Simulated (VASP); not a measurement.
Crystal: Th.

```
Th
1.0
    -2.05500    2.05500    2.05500
     2.05500   -2.05500    2.05500
     2.05500    2.05500   -2.05500
Th
1
Direct
  0.00000 0.00000 0.00000
```

This isn't the form of Th at room conditions, which is fcc.

Base run:

| Item | Value |
| --- | --- |
| Program | VASP 6.6.1 |
| Functional | LDA |
| Potentials or basis | VASP PAW LDA potentials, release 64 (Th) |
| Cutoff | 500 eV |
| k mesh | 10 × 10 × 10 |
| Occupations | methfessel-paxton, width 0.01 eV |
| Spin | no spin polarisation |

Its results: band gap on the k mesh zero (bands 6 and 7 overlap by 1.31 eV); pressure -7.2 GPa.

Q: After a change of settings the same cell gave: band gap on the k mesh zero (bands 6 and 7 overlap by 0.93 eV); pressure -7.9 GPa. Which change was it?
A. k mesh from 10 × 10 × 10 to 4 × 4 × 4
B. k mesh from 10 × 10 × 10 to 5 × 5 × 5
C. k mesh from 10 × 10 × 10 to 6 × 6 × 6
D. k mesh from 10 × 10 × 10 to 3 × 3 × 3

A: A.

Caveats: some runs use coarse meshes; spin-orbit coupling is left out, which moves the levels of the heavy elements; the cell stands under tension (at least some runs).

Run times: 6 timed runs behind this (LDA single point) took 4.9 to 30 s of wall time each (median 12 s), on one MPI rank of Intel Xeon 8259CL. Launch command: `mpirun -np 1 vasp_std > vasp.out`. The hosts were shared, so the times are rough.
